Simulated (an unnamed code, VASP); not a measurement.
**CuO: VASP beside the unnamed code**

```xyz
4
Lattice="2.3446 -1.7134 0.0000 2.3446 1.7134 0.0000 -0.8605 0.0000 5.0594" Properties=species:S:1:pos:R:3 pbc="T T T"
Cu    1.1723    0.8457    0.0000
Cu    0.7420   -0.8457    2.5297
O     2.0724   -0.2841    1.2836
O     1.6421    0.2841    3.8133
```

Alike in both runs: functional PBE; k mesh 10 × 10 × 5; occupations fermi-dirac, width 0.05 eV; no spin polarisation; Hubbard terms Cu d U = 4.0 eV.

|  | VASP | unnamed code |
| --- | --- | --- |
| version | VASP 6.6.1 | unnamed code |
| potentials or method | VASP PAW PBE potentials, release 64 (Cu, O) | unnamed-code PAW |
| plane-wave cutoff (eV) | 520 | 420 |
| valence electrons in the cell | 34 | 50 |
| task | single point | band structure |

```tsv
	VASP	unnamed code	unnamed code less VASP
gap on the k mesh at the Fermi level (eV)	none	none	-
pressure (GPa)	3.5	7.5	+4.10
traceless stress, the component that is largest in VASP (GPa)	-1.27	-2.09	-0.821
rms of the force components (eV/Å)	0.408	0.455	+0.0473
```

The programs project onto different local orbitals, so the same U acts differently, and such runs can settle in different states. Atom by atom the forces differ by 0.051 eV/Å (rms over components). A gap of «none» marks a metal or a gap that the smearing closes. VASP's potentials hold 34 valence electrons a cell and the unnamed code's 50, so a difference there can come from the potentials and not from the codes.

Cost of the runs:

- unnamed code: 24 s of wall time on 2 threads of an Arm Neoverse V1, started by `dft run input.yaml --threads 2 --pin off --max-ram 5632MiB --backend cpu --events-out ev --progress --plain --runs-dir out`.

Each run was timed once on a host shared with other jobs, which can slow it. A time includes anything else that the run computed. The unnamed code was a development build.
